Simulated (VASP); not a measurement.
# MoS2 in VASP: single point with PBEsol+D4

Aim: the single point of MoS2 with PBEsol+D4.

Program: VASP 6.6.1. These are calculated values, not measurements. Logs are shortened: lines on timing, memory, paths and dates and some standing lists are left out, and cuts for length are marked.

## 1. The cell of the first run

The cell holds a slab with vacuum, 9 atoms: a = 5.413 Å, b = 5.413 Å, c = 24.473 Å, α = 90.00°, β = 90.00°, γ = 120.00°.

## 2. Single point, PBEsol+D4

Contents of INCAR:

```
PREC     = Accurate       # precision mode
ENCUT    = 400            # plane-wave cutoff, eV
EDIFF    = 1E-6           # SCF threshold, eV
ISMEAR   = 0              # smearing method
SIGMA    = 0.04           # smearing width, eV
LREAL    = F              # projectors in reciprocal space
LASPH    = T              # aspherical terms in the spheres
NELM     = 120            # most SCF steps
ALGO     = Normal         # electronic algorithm
ISIF     = 2              # what is computed and relaxed
LWAVE    = F              # write WAVECAR
LCHARG   = F              # write CHGCAR
LDIPOL   = T            
IDIPOL   = 3            
DIPOL    = 0.5 0.5 0.624
GGA      = PS             # functional
IVDW     = 13             # dispersion correction
NBANDS   = 49             # bands
GGA_COMPAT= F            
NELMDL   = -8
```

Contents of KPOINTS:

```
Automatic mesh
0
Gamma
  9 9 1
```

Contents of POSCAR:

```
MoS2
1.0
    0.0000000284      5.4129525108      0.0000000000
   -4.6877543980     -2.7064762308      0.0000000000
    0.0000000000      0.0000000000     24.4730624606
S Mo
6 3
Direct
    0.3332443013      0.8332409973      0.5595032220
   -0.0000033040      0.1667556987      0.5595032220
    0.6667590027      0.5000033040      0.5595032220
    0.3332830589      0.8334232296      0.6878676914
    0.0001401707      0.1667169411      0.6878676914
    0.6665767704      0.4998598293      0.6878676914
    0.6667431256      0.1666430542      0.6242273935
    0.3333569458      0.5001000715      0.6242273935
   -0.0001000715      0.8332568744      0.6242273935
```

Potentials or basis: VASP PAW PBE potentials, release 64 (S, Mo_sv).

Launch:

```bash
$ cat potpaw_PBE.64/S/POTCAR potpaw_PBE.64/Mo_sv/POTCAR > POTCAR
$ mpirun -np 1 vasp_std > vasp.out
```

OUTCAR:

```text
PREC = Accurate
   ENCUT = 400
   EDIFF = 1E-6
   ISMEAR = 0
   LREAL = F
   LASPH = T
   NELM = 120
   ISIF = 2
   GGA = PS
   IVDW = 13
   NELMDL = -8

 ion  position               nearest neighbor table
   1  0.333  0.833  0.560-   8 2.40   9 2.40   7 2.40
   2  1.000  0.167  0.560-   7 2.40   8 2.40   9 2.40
   3  0.667  0.500  0.560-   9 2.40   7 2.40   8 2.40
   4  0.333  0.833  0.688-   9 2.38   7 2.38   8 2.38
   5  0.000  0.167  0.688-   8 2.38   9 2.38   7 2.38
   6  0.667  0.500  0.688-   7 2.38   8 2.38   9 2.38
   7  0.667  0.167  0.624-   6 2.38   4 2.38   5 2.38   2 2.40   3 2.40   1 2.40   8 3.12   9 3.12
                             9 3.12   8 3.12   8 3.13   9 3.13
   8  0.333  0.500  0.624-   5 2.38   6 2.38   4 2.38   1 2.40   2 2.40   3 2.40   7 3.12   9 3.12
                             9 3.12   7 3.12   9 3.13   7 3.13
   9  1.000  0.833  0.624-   4 2.38   5 2.38   6 2.38   3 2.40   1 2.40   2 2.40   7 3.12   8 3.12
                             7 3.12   8 3.12   8 3.13   7 3.13

  LATTYP: Found a hexagonal cell.
 ALAT       =     5.4129525108
 C/A-ratio  =     4.5212039847

  Lattice vectors:

 A1 = (   0.0000000284,   5.4129525108,   0.0000000000)
 A2 = (  -4.6877543980,  -2.7064762308,   0.0000000000)
 A3 = (   0.0000000000,   0.0000000000,  24.4730624606)

Analysis of symmetry for initial positions (statically):
=====================================================================
 Subroutine PRICEL returns:
 Original cell was already a primitive cell.

 Routine SETGRP: Setting up the symmetry group for a
 hexagonal supercell.

 Subroutine GETGRP returns: Found  3 space group operations
 (whereof  1 operations were pure point group operations)
 out of a pool of 24 trial point group operations.

The static configuration has the point symmetry C_1 .
 The point group associated with its full space group is C_3 .

Analysis of symmetry for dynamics (positions and initial velocities):
=====================================================================
 Subroutine PRICEL returns:
 Original cell was already a primitive cell.

 Routine SETGRP: Setting up the symmetry group for a
 hexagonal supercell.

 Subroutine GETGRP returns: Found  3 space group operations
 (whereof  1 operations were pure point group operations)
 out of a pool of 24 trial point group operations.

The dynamic configuration has the point symmetry C_1 .
 The point group associated with its full space group is C_3 .

 Subroutine INISYM returns: Found  3 space group operations
 (whereof  1 operations are pure point group operations),
 and found     1 'primitive' translations

----------------------------------------------------------------------------------------

                                     Primitive cell

  volume of cell :     620.9940

  direct lattice vectors                    reciprocal lattice vectors
     0.000000028  5.412952511  0.000000000    -0.106660877  0.184742061  0.000000000
    -4.687754398 -2.706476231  0.000000000    -0.213321757  0.000000001  0.000000000
     0.000000000  0.000000000 24.473062461     0.000000000  0.000000000  0.040861253

  length of vectors
     5.412952511  5.412952511 24.473062461     0.213321757  0.213321757  0.040861253

  position of ions in fractional coordinates (direct lattice)
     0.333244301  0.833240997  0.559503222
     0.999996696  0.166755699  0.559503222
     0.666759003  0.500003304  0.559503222
     0.333283059  0.833423230  0.687867691
     0.000140171  0.166716941  0.687867691
     0.666576770  0.499859829  0.687867691
     0.666743126  0.166643054  0.624227393
     0.333356946  0.500100072  0.624227393
     0.999899928  0.833256874  0.624227393

  ion indices of the primitive-cell ions
   primitive index   ion index
                 1           1
                 2           2
                 3           3
                 4           4
                 5           5
                 6           6
                 7           7
                 8           8
                 9           9

----------------------------------------------------------------------------------------

 KPOINTS: Automatic mesh

Automatic generation of k-mesh.
 Grid dimensions read from file:
 generate k-points for:    9    9    1

 Generating k-lattice:

  Cartesian coordinates                     Fractional coordinates (reciprocal lattice)
    -0.011851209  0.020526896  0.000000000     0.111111111  0.000000000  0.000000000
    -0.023702417  0.000000000  0.000000000    -0.000000000  0.111111111  0.000000000
     0.000000000  0.000000000  0.040861253     0.000000000  0.000000000  1.000000000

  Length of vectors
     0.023702417  0.023702417  0.040861253

  Shift w.r.t. Gamma in fractional coordinates (k-lattice)
     0.000000000  0.000000000  0.000000000

 Subroutine IBZKPT returns following result:
 ===========================================

 Found     15 irreducible k-points:

 Following reciprocal coordinates:
            Coordinates               Weight
  0.000000  0.000000  0.000000      1.000000
  0.111111  0.000000  0.000000      6.000000
  0.222222  0.000000  0.000000      6.000000
  0.333333  0.000000  0.000000      6.000000
  0.444444  0.000000  0.000000      6.000000
  0.111111  0.111111  0.000000      6.000000
  0.222222  0.111111  0.000000      6.000000
 -0.222222  0.333333  0.000000      6.000000
  0.333333  0.111111  0.000000      6.000000
 -0.333333  0.444444  0.000000      6.000000
  0.444444  0.111111  0.000000      6.000000
  0.222222  0.222222  0.000000      6.000000
  0.333333  0.222222  0.000000      6.000000
 -0.333333 -0.444444  0.000000      6.000000
  0.333333  0.333333  0.000000      2.000000
   k-points           NKPTS =     15   k-points in BZ     NKDIM =     15   number of bands    NBANDS=     49
   number of dos      NEDOS =    301   number of ions     NIONS =      9
   total plane-waves  NPLWV = 207360
   dimension x,y,z NGX =    36 NGY =   36 NGZ =  160
   dimension x,y,z NGXF=    72 NGYF=   72 NGZF=  320
   ions per type =               6   3
   NGX,Y,Z   is equivalent  to a cutoff of  11.06, 11.06, 10.87 a.u.
   NGXF,Y,Z  is equivalent  to a cutoff of  22.11, 22.11, 21.74 a.u.
 SYSTEM =  unknown system
   PREC   = accura    normal or accurate (medium, high low for compatibility)
   ISTART =      0    job   : 0-new  1-cont  2-samecut
   ICHARG =      2    charge: 1-file 2-atom 10-const
   ISPIN  =      1    spin polarized calculation?
   LNONCOLLINEAR =      F non collinear calculations
   LSORBIT =      F    spin-orbit coupling
   LASPH  =      T    aspherical Exc in radial PAW
   ENCUT  =  400.0 eV  29.40 Ry    5.42 a.u.   8.83  8.83 39.91*2*pi/ulx,y,z
   NELM   =    120;   NELMIN=  2; NELMDL= -8     # of ELM steps
   EDIFF  = 0.1E-05   stopping-criterion for ELM
   LREAL  =      F    real-space projection
   EDIFFG = 0.1E-04   stopping-criterion for IOM
   NSW    =      0    number of steps for IOM
   IBRION =     -1    ionic relax: 0-MD 1-quasi-New 2-CG
   NFREE  =      0    steps in history (QN), initial steepest desc. (CG)
   ISIF   =      2    stress and relaxation
   ISYM   =      2    0-nonsym 1-usesym 2-fastsym
   POTIM  = 0.5000    time-step for ionic-motion
   TEBEG  =    0.0;   TEEND  =   0.0 temperature during run
   PSTRESS=    0.0 pullay stress
   NELECT =      78.0000    total number of electrons
   NUPDOWN=      -1.0000    fix difference up-down
   EMIN   =  10.00;   EMAX   =-10.00  energy-range for DOS
   EFERMI =   0.00;   METHOD = LEGACY
   ISMEAR =     0;   SIGMA  =   0.04  broadening in eV -4-tet -1-fermi 0-gaus
   EFERMI_NEDOS =   21; number of points for ismear=-14 and -15
   IALGO  =     38    algorithm
   IMIX   =      4    mixing-type and parameters
     AMIX     =   0.40;   BMIX     =  1.00
     AMIX_MAG =   1.60;   BMIX_MAG =  1.00
  volume/ion in A,a.u.               =      69.00       465.63
  Fermi-wavevector in a.u.,A,eV,Ry     =   0.819868  1.549326  9.145611  0.672183
  Thomas-Fermi vector in A             =   1.930749
   LORBIT       =      0    0 simple, 1 ext, 2 COOP (PROOUT), +10 PAW based schemes
   GGA     = PS    functional components
   LHFCALC =     F    Hartree Fock is set to
   AEXX    =    0.0000 exact exchange contribution
   IVDW    =    13    specifies the selected vdW correction
   LEPSILON=     F    determine dielectric tensor
   LRPA    =     F    only Hartree local field effects (RPA)
 non-spin polarized calculation
 Gauss-broadening in eV      SIGMA  =   0.04
  energy-cutoff  :      400.00
  volume of cell :      620.99
 maximum number of plane-waves:     11317
   NGX = 17   NGY = 17   NGZ = 79

 dipolmoment           0.000000      0.000000     -0.001148 electrons x Angstroem

 number of electron      78.0000014 magnetization

 dipolmoment           0.000000      0.000000      0.002886 electrons x Angstroem

 Free energy of the ion-electron system (eV)
  ---------------------------------------------------
  ext. energy  EPLUGINS =         0.00000000
  ---------------------------------------------------
  free energy    TOTEN  =       -70.25058741 eV

  energy without entropy =      -70.25058741  energy(sigma->0) =      -70.25058741

 E-fermi :  -2.3883     XC(G=0):  -3.2001

 val. band max:       -2.6283068487   @ k =   0.0000   0.0000   0.0000
 cond. band min:      -0.7455269980   @ k =   0.0000   0.0000   0.0000
 fundamental gap:      1.8827798507
 Fermi energy:        -2.3882782068

 k-point     1 :       0.0000    0.0000    0.0000
  band No.  band energies     occupation
      1     -63.3256      2.00000
      2     -63.2712      2.00000
      3     -63.2712      2.00000
      4     -37.6030      2.00000
      5     -37.6030      2.00000
      6     -37.5533      2.00000
[... 41 lines left out ...]
     48       1.0845      0.00000
     49       1.0845      0.00000
[... 726 lines left out ...]
     48       0.8892      0.00000
     49       1.6359      0.00000

------------------------ aborting loop because EDIFF is reached ----------------------------------------

 vacuum level on the upper side and lower side of the slab       (xc-potential included)         0.005        -0.015

  DFT-D4 for vdW energy calculation

  Edisp (eV):   -1.53975

  FORCE on cell =-STRESS in cart. coord.  units (eV):
  Direction    XX          YY          ZZ          XY          YZ          ZX
  --------------------------------------------------------------------------------------
  -------------------------------------------------------------------------------------
  Total      -0.84763    -0.84763    -2.02551    -0.00000     0.00000     0.00000
  in kB      -2.18689    -2.18689    -5.22587    -0.00000     0.00000     0.00000
  external pressure =       -3.20 kB  Pullay stress =        0.00 kB

 VOLUME and BASIS-vectors are now :
 -----------------------------------------------------------------------------
  energy-cutoff  :      400.00
  volume of cell :      620.99
      direct lattice vectors                 reciprocal lattice vectors
     0.000000028  5.412952511  0.000000000    -0.106660877  0.184742061  0.000000000
    -4.687754398 -2.706476231  0.000000000    -0.213321757  0.000000001  0.000000000
     0.000000000  0.000000000 24.473062461     0.000000000  0.000000000  0.040861253

 POSITION                                       TOTAL-FORCE (eV/Angst)
 -----------------------------------------------------------------------------------
     -3.90603     -0.45131     13.69276        -0.007950      0.000567      0.384659
     -0.78171      4.96161     13.69276         0.004466      0.006601      0.384659
     -2.34389      2.25589     13.69276         0.003484     -0.007168      0.384659
     -3.90688     -0.45159     16.83423         0.003346      0.004440      0.029636
     -0.78153     -0.45046     16.83423         0.002173     -0.005118      0.029636
     -2.34322      2.25529     16.83423        -0.005518      0.000677      0.029636
     -0.78118      3.15803     15.27676         0.000408     -0.013992     -0.414294
     -2.34435      0.45094     15.27676         0.011914      0.007350     -0.414294
     -3.90610      3.15722     15.27676        -0.012322      0.006643     -0.414294
 -----------------------------------------------------------------------------------
    total drift:                               -0.000002     -0.000000     -0.000591

  FREE ENERGIE OF THE ION-ELECTRON SYSTEM (eV)
  ---------------------------------------------------
  free  energy   TOTEN  =       -71.7903402485 eV

  energy  without entropy=      -71.7903402485  energy(sigma->0) =      -71.79034025

 vacuum level on the upper side and lower side of the slab         3.280         3.260
```

It took 11 min on 1 thread of Intel Xeon 8259CL, shared host; peak memory 0.62 GiB.

What came out:

```yaml
Free_energy: -71.7903 eV
Largest_force: 0.415 eV/Å
Band_gap_on_the_k_mesh: 1.88 eV
Dispersion_energy_per_atom: -0.171 eV
```

Forces in eV/Å, atoms in the order of the input:
```
S   -0.008  0.001  0.385
S    0.004  0.007  0.385
S    0.003 -0.007  0.385
S    0.003  0.004  0.030
S    0.002 -0.005  0.030
S   -0.006  0.001  0.030
Mo   0.000 -0.014 -0.414
Mo   0.012  0.007 -0.414
Mo  -0.012  0.007 -0.414
```

Levels at points of the mesh, in eV from the valence-band top:
| k point | band 37 | band 38 | band 39 | band 40 | band 41 | band 42 |
| --- | --- | --- | --- | --- | --- | --- |
| (0.00, 0.00, 0.00) | -0.18 | 0.00 | 0.00 | 1.88 | 1.88 | 2.91 |

Caveat: the PAW data sets were made with another functional, which shifts forces and pressure a little.
